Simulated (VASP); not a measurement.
# BaAlSi (P-6m2) in VASP: single point with LDA

Aim: the single point of BaAlSi with LDA.

All numbers are computed with VASP 6.6.1; they aren't measurements. Logs are shortened: lines on timing, memory, paths and dates and some standing lists are left out, and cuts for length are marked.

## 1. The cell of the first run

It takes space group P-6m2 (No. 187, hexagonal). The conventional cell has a = 4.308 Å, b = 4.308 Å, c = 5.226 Å, α = 90.00°, β = 90.00°, γ = 120.00°. Within 4.7 Å of Ba (site symmetry -6m2) lie 6 Al at 3.61 Å and 6 Si at 3.61 Å and 6 Ba at 4.31 Å. Al (site symmetry -6m2) has 3 Si at 2.49 Å within 3.3 Å. Within 3.3 Å of Si (site symmetry -6m2) lie 3 Al at 2.49 Å.

## 2. Single point, LDA

File POSCAR:

```
BaAlSi
1.0
    4.3076140000      0.0000000000      0.0000000000
   -2.1538070000      3.7305031537      0.0000000000
    0.0000000000      0.0000000000      5.2258550000
Ba Al Si
1 1 1
Direct
    0.0000000000      0.0000000000      0.0000000000
    0.6666670000      0.3333330000      0.5000000000
    0.3333330000      0.6666670000      0.5000000000
```

File INCAR.step1:

```
SYSTEM = BaAlSi
PREC = Accurate
ENCUT = 520
EDIFF = 1E-6
ISMEAR = 1
SIGMA = 0.1
LREAL = .False.
LASPH = .True.
NELM = 60
ALGO = Normal
ISIF = 2
LWAVE = .False.
LCHARG = .True.
GGA = CA
NBANDS = 16
```

File KPOINTS.step1:

```
Automatic mesh
0
Gamma
  7 7 5
  0 0 0
```

File INCAR.step2:

```
SYSTEM = BaAlSi
PREC = Accurate
ENCUT = 520
EDIFF = 1E-6
ISMEAR = -5
SIGMA = 0.1
LREAL = .False.
LASPH = .True.
NELM = 60
ALGO = Normal
ISIF = 2
LWAVE = .False.
LCHARG = .False.
GGA = CA
LORBIT = 11
NBANDS = 16
NEDOS = 2001
ICHARG = 11
```

File KPOINTS.step2:

```
Automatic mesh
0
Gamma
  11 11 8
  0 0 0
```

Potentials or basis: VASP PAW LDA potentials, release 64 (Ba_sv, Al, Si).

On the command line:

```
$ cat potpaw_LDA.64/Ba_sv/POTCAR potpaw_LDA.64/Al/POTCAR potpaw_LDA.64/Si/POTCAR > POTCAR
$ cp INCAR.step1 INCAR
$ cp KPOINTS.step1 KPOINTS
$ mpirun -np 1 vasp_std > vasp.out
$ cp INCAR.step2 INCAR
$ cp KPOINTS.step2 KPOINTS
$ mpirun -np 1 vasp_std > vasp.out
```

OUTCAR:

```text
SYSTEM = BaAlSi
   PREC = Accurate
   ENCUT = 520
   EDIFF = 1E-6
   ISMEAR = -5
   LREAL = .False.
   LASPH = .True.
   NELM = 60
   ISIF = 2
   GGA = CA
   LORBIT = 11
   ICHARG = 11

 ion  position               nearest neighbor table
   1  0.000  0.000  0.000-   2 3.61   3 3.61   2 3.61   3 3.61   2 3.61   2 3.61   3 3.61   3 3.61
                             2 3.61   2 3.61   3 3.61   3 3.61
   2  0.667  0.333  0.500-   3 2.49   3 2.49   3 2.49   1 3.61   1 3.61   1 3.61   1 3.61   1 3.61
                             1 3.61
   3  0.333  0.667  0.500-   2 2.49   2 2.49   2 2.49   1 3.61   1 3.61   1 3.61   1 3.61   1 3.61
                             1 3.61

  LATTYP: Found a hexagonal cell.
 ALAT       =     4.3076140000
 C/A-ratio  =     1.2131669644

  Lattice vectors:

 A1 = (   4.3076140000,   0.0000000000,   0.0000000000)
 A2 = (  -2.1538070000,   3.7305031537,   0.0000000000)
 A3 = (   0.0000000000,   0.0000000000,   5.2258550000)

Analysis of symmetry for initial positions (statically):
=====================================================================
 Subroutine PRICEL returns:
 Original cell was already a primitive cell.

 Routine SETGRP: Setting up the symmetry group for a
 hexagonal supercell.

 Subroutine GETGRP returns: Found 12 space group operations
 (whereof 12 operations were pure point group operations)
 out of a pool of 24 trial point group operations.

The static configuration has the point symmetry D_3h.

Analysis of symmetry for dynamics (positions and initial velocities):
=====================================================================
 Subroutine PRICEL returns:
 Original cell was already a primitive cell.

 Routine SETGRP: Setting up the symmetry group for a
 hexagonal supercell.

 Subroutine GETGRP returns: Found 12 space group operations
 (whereof 12 operations were pure point group operations)
 out of a pool of 24 trial point group operations.

The dynamic configuration has the point symmetry D_3h.

 Subroutine INISYM returns: Found 12 space group operations
 (whereof 12 operations are pure point group operations),
 and found     1 'primitive' translations

----------------------------------------------------------------------------------------

                                     Primitive cell

  volume of cell :      83.9772

  direct lattice vectors                    reciprocal lattice vectors
     4.307614000  0.000000000  0.000000000     0.232147077  0.134030178  0.000000000
[... 100 lines left out ...]
   PSTRESS=    0.0 pullay stress
   NELECT =      17.0000    total number of electrons
   NUPDOWN=      -1.0000    fix difference up-down
   EMIN   =  10.00;   EMAX   =-10.00  energy-range for DOS
   EFERMI =   0.00;   METHOD = LEGACY
   ISMEAR =    -5;   SIGMA  =   0.10  broadening in eV -4-tet -1-fermi 0-gaus
   EFERMI_NEDOS =   21; number of points for ismear=-14 and -15
   IALGO  =     38    algorithm
   IMIX   =      4    mixing-type and parameters
     AMIX     =   0.40;   BMIX     =  1.00
     AMIX_MAG =   1.60;   BMIX_MAG =  1.00
  volume/ion in A,a.u.               =      27.99       188.90
  Fermi-wavevector in a.u.,A,eV,Ry     =   0.961252  1.816503 12.571859  0.924006
  Thomas-Fermi vector in A             =   2.090608
   LORBIT       =     11    0 simple, 1 ext, 2 COOP (PROOUT), +10 PAW based schemes
   GGA     = CA    functional components
   LHFCALC =     F    Hartree Fock is set to
   AEXX    =    0.0000 exact exchange contribution
   IVDW    =     0    specifies the selected vdW correction
   LEPSILON=     F    determine dielectric tensor
   LRPA    =     F    only Hartree local field effects (RPA)
 non-spin polarized calculation
 Fermi weights with tetrahedron method with Bloechl corrections
  energy-cutoff  :      520.00
  volume of cell :       83.98
 maximum number of plane-waves:      2280

 number of electron      17.0000000 magnetization

 Free energy of the ion-electron system (eV)
  ---------------------------------------------------
  ext. energy  EPLUGINS =         0.00000000
  ---------------------------------------------------
  free energy    TOTEN  =       -13.61850620 eV

  energy without entropy =      -13.61850620  energy(sigma->0) =      -13.61850620

 E-fermi :   4.0073     XC(G=0):  -9.2340

 val. band max:        4.0004798507   @ k =   0.2727   0.1818   0.2500
 cond. band min:       3.9617633813   @ k =   0.0909   0.0909   0.0000
 fundamental gap:     -0.0387164694
 Fermi energy:         4.0072957330

 k-point     1 :       0.0000    0.0000    0.0000
  band No.  band energies     occupation
      1     -23.7720      2.00000
      2      -9.1341      2.00000
      3      -8.7881      2.00000
      4      -8.7881      2.00000
      5      -5.1902      2.00000
      6       2.6044      2.00000
[... 433 lines left out ...]
      3      -9.0708      2.00000
      4      -8.8616      2.00000
      5      -4.5228      2.00000
      6       0.5782      2.00000
[... 8 lines left out ...]
     15       8.4078      0.00000
     16       8.9366      0.00000

 [... further k-points ...]

------------------------ aborting loop because EDIFF is reached ----------------------------------------

  FORCE on cell =-STRESS in cart. coord.  units (eV):
  Direction    XX          YY          ZZ          XY          YZ          ZX
  --------------------------------------------------------------------------------------
  -------------------------------------------------------------------------------------
  Total       -1.3490916     -1.3490916     -1.6593392      0.0000000      0.0000000      0.0000000
  in kB      -25.7389298    -25.7389298    -31.6580538      0.0000000      0.0000000      0.0000000
  external PRESSURE =     -27.7119711 kB  Pullay stress =       0.0000000 kB

 VOLUME and BASIS-vectors are now :
 -----------------------------------------------------------------------------
  energy-cutoff  :      520.00
  volume of cell :       83.98
      direct lattice vectors                 reciprocal lattice vectors
     4.307614000  0.000000000  0.000000000     0.232147077  0.134030178  0.000000000
    -2.153807000  3.730503154  0.000000000     0.000000000  0.268060355  0.000000000
     0.000000000  0.000000000  5.225855000     0.000000000  0.000000000  0.191356247

 POSITION                                       TOTAL-FORCE (eV/Angst)
 -----------------------------------------------------------------------------------
      0.00000      0.00000      0.00000        -0.000000      0.000000      0.000000
      2.15381      1.24350      2.61293        -0.000000      0.000000      0.000000
     -0.00000      2.48700      2.61293         0.000000      0.000000      0.000000
 -----------------------------------------------------------------------------------
    total drift:                                0.000180     -0.000104      0.000000

  FREE ENERGIE OF THE ION-ELECTRON SYSTEM (eV)
  ---------------------------------------------------
  free  energy   TOTEN  =       -13.6185061972 eV

  energy  without entropy=      -13.6185061972  energy(sigma->0) =      -13.61850620

 total charge

# of ion       s       p       d       tot
------------------------------------------
    1        2.014   5.574   0.366   7.954
    2        0.426   0.393   0.000   0.819
    3        0.768   0.895   0.000   1.663
--------------------------------------------------
tot          3.209   6.862   0.366  10.436
```

OUTCAR.step1:

```text
SYSTEM = BaAlSi
   PREC = Accurate
   ENCUT = 520
   EDIFF = 1E-6
   ISMEAR = 1
   LREAL = .False.
[... 682 lines left out ...]
      0.00000      0.00000      0.00000         0.000000     -0.000000      0.000000
      2.15381      1.24350      2.61293         0.000000     -0.000000      0.000000
     -0.00000      2.48700      2.61293        -0.000000      0.000000      0.000000
 -----------------------------------------------------------------------------------
    total drift:                                0.000180     -0.000104      0.000000

  FREE ENERGIE OF THE ION-ELECTRON SYSTEM (eV)
  ---------------------------------------------------
  free  energy   TOTEN  =       -13.6237615630 eV

  energy  without entropy=      -13.6256102864  energy(sigma->0) =      -13.62437780
```

OSZICAR.step1:

```text
N       E                     dE             d eps       ncg     rms          rms(c)
DAV:   1     0.632902796584E+02    0.63290E+02   -0.66174E+03   768   0.876E+02
DAV:   2    -0.990754871104E+01   -0.73198E+02   -0.68198E+02  1040   0.144E+02
DAV:   3    -0.137647626470E+02   -0.38572E+01   -0.38323E+01  1096   0.329E+01
DAV:   4    -0.138490094533E+02   -0.84247E-01   -0.84239E-01  1000   0.503E+00
DAV:   5    -0.138518202552E+02   -0.28108E-02   -0.28108E-02  1168   0.673E-01    0.462E+00
DAV:   6    -0.136656183361E+02    0.18620E+00   -0.18738E-01   992   0.194E+00    0.280E+00
DAV:   7    -0.136274185363E+02    0.38200E-01   -0.10950E-01  1088   0.149E+00    0.705E-01
DAV:   8    -0.136239195210E+02    0.34990E-02   -0.17659E-02   936   0.608E-01    0.158E-01
DAV:   9    -0.136237995112E+02    0.12001E-03   -0.10128E-03   928   0.166E-01    0.723E-02
DAV:  10    -0.136237651511E+02    0.34360E-04   -0.97696E-05  1008   0.527E-02    0.343E-02
DAV:  11    -0.136237629797E+02    0.21714E-05   -0.54318E-05  1048   0.298E-02    0.126E-02
DAV:  12    -0.136237617443E+02    0.12354E-05   -0.50627E-06   992   0.105E-02    0.946E-03
DAV:  13    -0.136237615630E+02    0.18130E-06   -0.29529E-07   504   0.249E-03
   1 F= -.13623762E+02 E0= -.13624378E+02  d E =0.184872E-02
```

Run time: 67 s. Hardware: 1 thread of Oxide Virtual Turin-like, shared host; peak memory 0.2 GiB.

Results:

```
Valence electrons inside the program's atomic spheres : Ba 7.95; Al 0.82; Si 1.66
```

Caveat: spin-orbit coupling is left out, which moves the levels of the heavy elements.
